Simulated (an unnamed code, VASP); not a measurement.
One calculation of MgBe2Te2O, two programs

```
Mg Be Te O
1.0
     4.17639    0.00000    0.00000
    -2.08820    3.61686    0.00000
     0.00000    0.00000    9.67565
Mg Be Te O
1 2 2 1
Direct
  0.00000 0.00000 0.00000
  0.33333 0.66667 0.00000
  0.66667 0.33333 0.00000
  0.00000 0.00000 0.70743
  0.00000 0.00000 0.29257
  0.00000 0.00000 0.50000
```

Alike in both runs: functional PBE; k mesh 12 × 12 × 4; occupations gaussian, width 0.1 eV; no spin polarisation.

The unnamed code relaxed the structure, and its values are those at the end. VASP's run is a single point on that final structure, the one shown.

```csv
,VASP,unnamed code
version,VASP 6.6.1,unnamed code
potentials or method,"VASP PAW PBE potentials, release 64 (Mg, Be, Te, O)","scalar-relativistic, plane waves, PAW"
plane-wave cutoff (eV),520,420
valence electrons in the cell,24,52
```

|  | VASP | unnamed code | unnamed code less VASP |
| --- | --- | --- | --- |
| gap on the k mesh at the Fermi level (eV) | none | none | - |
| pressure (GPa) | 0.0 | 0.0 | +0.05 |
| rms of the force components (eV/Å) | 0.009 | 0.002 | -0.0072 |

A gap of «none» marks a metal or a gap that the smearing closes. VASP's potentials hold 24 valence electrons a cell and the unnamed code's 52, so a difference there can come from the potentials and not from the codes.

Neither program's run includes spin-orbit coupling.

Cost of the runs:

|  | unnamed code | VASP |
| --- | --- | --- |
| wall time | 66 s | not given |
| run on | 1 thread | 1 core |
| processor | Intel Xeon at 2.7 GHz | Intel Xeon 6975P-C (Granite Rapids) |
| launch command | `dft run input.yaml --threads 1 --pin off --max-ram 2560MiB --backend cpu --events-out ev --progress --plain --runs-dir out` | `mpirun -np 1 vasp_std > vasp.out` |

Each time is that of a single run on a shared host, so it is rough. The unnamed code's time covers its whole relaxation, of 4 steps. The unnamed code was a development build.
